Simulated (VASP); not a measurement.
Input of a VASP 6.6.1 run:

File INCAR:

```
SYSTEM = CaC2
  PREC = Accurate
  ENCUT = 600
  EDIFF = 1E-6
  ISMEAR = 0
  SIGMA = 0.02
  LREAL = .FALSE.
  LASPH = .TRUE.
  NELM = 120
  ALGO = Normal
  ISIF = 2
  LWAVE = .FALSE.
  LCHARG = .FALSE.
  GGA = CA
  NBANDS = 27
  GGA_COMPAT = .FALSE.
```

KPOINTS

```
regular mesh
0
G
  8 8 4
  0 0 0
```

POSCAR

```
CaC2
1.0
    3.2102608540     -2.0054864193      0.0445783300
    3.2102608540      2.0054864193      0.0445783300
   -2.0437406822      0.0000000000      6.9094238816
Ca C
2 4
Direct
    0.1672373328      0.8327626672      0.7500000000
    0.8327626672      0.1672373328      0.2500000000
    0.4253339093      0.1470546398      0.5611358307
    0.8529453602      0.5746660907      0.9388641693
    0.1470546398      0.4253339093      0.0611358307
    0.5746660907      0.8529453602      0.4388641693
```

Potentials or basis: VASP PAW LDA potentials, release 64 (Ca_sv, C).

Command:

```sh
$ cat potpaw_LDA.64/Ca_sv/POTCAR potpaw_LDA.64/C/POTCAR > POTCAR
$ mpirun -np 1 vasp_std > vasp.out
```

What does it give for the band gap on the k mesh?

1.61 eV (least direct gap 2.30 eV).

Predict the pressure.

0.4 GPa.

Stress tensor (GPa, compression positive):
```
0.22 0.00 0.10
0.00 0.45 0.00
0.10 0.00 0.42
```

A k mesh can miss the band edges.

Timing: the LDA single point behind this (6 atoms in its input) took 7.8 min of wall time on one MPI rank of Intel Xeon 8481C. The host was shared with other jobs.
